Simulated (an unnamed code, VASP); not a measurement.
One calculation of NaIr, two programs

```xyz
2
Lattice="1.3890 -2.3185 0.0000 1.3890 2.3185 0.0000 0.0000 0.0000 5.1041" Properties=species:S:1:pos:R:3 pbc="T T T"
Na    0.0000    0.0000    0.0000
Ir    1.3890    0.0000    2.5521
```

Alike in both runs: functional PBE; k mesh 6 × 6 × 4; occupations gaussian, width 0.1 eV; no spin polarisation.

The unnamed code relaxed the structure, and its values are those at the end. VASP's run is a single point on that final structure, the one shown.

|  | VASP | unnamed code |
| --- | --- | --- |
| version | VASP 6.6.1 | unnamed code |
| potentials or method | VASP PAW PBE potentials, release 64 (Na_pv, Ir) | scalar-relativistic, plane waves, PAW |
| plane-wave cutoff (eV) | 520 | 420 |
| valence electrons in the cell | 16 | 26 |

The unnamed code gave:

| Item | Value |
| --- | --- |
| gap on the k mesh at the Fermi level (eV) | none |
| pressure (GPa) | 0.0 |

**Question.** Which values does VASP return?

**Answer.** gap on the k mesh at the Fermi level (eV): none; pressure (GPa): 0.1.

A gap of «none» marks a metal or a gap that the smearing closes. The functional is the same, so the differences come from potentials, cutoffs and numerics. VASP's potentials hold 16 valence electrons a cell and the unnamed code's 26, so a difference there can come from the potentials and not from the codes.

The k mesh is coarse, so the values compare programs but aren't converged. Spin-orbit coupling is off throughout.

How long it took:

|  | unnamed code | VASP |
| --- | --- | --- |
| wall time | 14 s | not given |
| run on | 1 thread | 1 core |
| processor | Arm Neoverse V2 | Intel Xeon Platinum 8488C (Sapphire Rapids) |
| launch command | `dft run input.yaml --threads 1 --pin off --max-ram 2048MiB --backend cpu --events-out ev --progress --plain --runs-dir out` | `mpirun -np 1 vasp_std > vasp.out` |

Each time is that of a single run on a shared host, so it is rough. The unnamed code's time covers its whole relaxation, of 9 steps. The unnamed code was a development build. These times show the scale of the cost.
